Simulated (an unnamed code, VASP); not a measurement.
# GaN in VASP and in the unnamed code

INCAR

```
PREC     = Accurate       # precision mode
ENCUT    = 520            # plane-wave cutoff, eV
EDIFF    = 1E-6           # SCF threshold, eV
ISMEAR   = 0              # smearing method
SIGMA    = 0.05           # smearing width, eV
LREAL    = F              # projectors in reciprocal space
LASPH    = T              # aspherical terms in the spheres
NELM     = 120            # most SCF steps
ALGO     = Normal         # electronic algorithm
ISIF     = 2              # what is computed and relaxed
LWAVE    = F              # write WAVECAR
LCHARG   = F              # write CHGCAR
LDIPOL   = T            
IDIPOL   = 3            
DIPOL    = 0.5 0.5 0.374
GGA      = PE             # functional
IVDW     = 12             # dispersion correction
NBANDS   = 26             # bands
GGA_COMPAT= F            
NELMDL   = -8
```

KPOINTS

```
regular mesh
0
Gamma
  9 9 1
```

Contents of POSCAR:

```
GaN
1.0
    3.2065727982      0.0000000000      0.0000000000
   -1.6032863991      2.7769735023      0.0000000000
    0.0000000000      0.0000000000     17.5000000000
Ga N
2 2
Direct
    0.3333333333      0.6666666667      0.2571428571
    0.3333333333      0.8333333333      0.4914285714
    0.6666666667      0.3333333333      0.2571428571
    0.0000000000      1.1666666667      0.4914285714
```

Input for the unnamed code:

```yaml
crystal:
  lattice:
    - [3.2065727982, 0.0, 0.0]
    - [-1.6032863991, 2.7769735023, 0.0]
    - [0.0, 0.0, 17.5]
  atoms:
    - { symbol: Ga, position: [0.3333333333, 0.6666666667, 0.2571428571] }
    - { symbol: "N", position: [0.6666666667, 0.3333333333, 0.2571428571] }
    - { symbol: Ga, position: [0.3333333333, 0.8333333333, 0.4914285714] }
    - { symbol: "N", position: [0.0, 1.1666666667, 0.4914285714] }
basis:
  ecutwfc: 420
kpoints:
  mp_grid: { grid: [9, 9, 1] }
hamiltonian:
  xc: pbe
  pseudopotentials: { kind: paw, paw: { folder: soft_1 } }
  dispersion: d3bj
scf:
  occupations: { method: gaussian, width: 0.05 }
output:
  forces: true
  eigenvalues: true
efield:
  axis: 3
  dipole_correction: true
  ramp_width: 0.04
```

Alike in both runs: task single point; functional PBE; dispersion D3(BJ); k mesh 9 × 9 × 1; occupations gaussian, width 0.05 eV; no spin polarisation.

|  | VASP | unnamed code |
| --- | --- | --- |
| version | VASP 6.6.1 | unnamed code |
| potentials or method | VASP PAW PBE potentials, release 64 (Ga_d, N) | scalar-relativistic, plane waves, PAW |
| plane-wave cutoff (eV) | 520 | 420 |
| valence electrons in the cell | 36 | 36 |

VASP gave:

```
gap on the k mesh at the Fermi level (eV) : 1.84
least direct gap on the mesh (eV)         : 2.17
rms of the force components (eV/Å)        : 0.029
```

Q: Estimate the unnamed code's values.

A: gap on the k mesh at the Fermi level (eV): 1.84; least direct gap on the mesh (eV): 2.16; rms of the force components (eV/Å): 0.029.

Time and hardware:

|  | VASP | unnamed code |
| --- | --- | --- |
| wall time | not given | 13 s |
| run on | 1 core | 1 thread |
| processor | Intel Xeon 8259CL | Arm Neoverse V2 |
| launch command | `mpirun -np 1 vasp_std > vasp.out` | `dft run input.yaml --threads 1 --pin off --max-ram 3072MiB --backend cpu --events-out ev --progress --plain --runs-dir out` |

Each time is that of a single run on a shared host, so it is rough. A run may also have computed things that aren't shown. The unnamed code was a development build. These times show the scale of the cost.
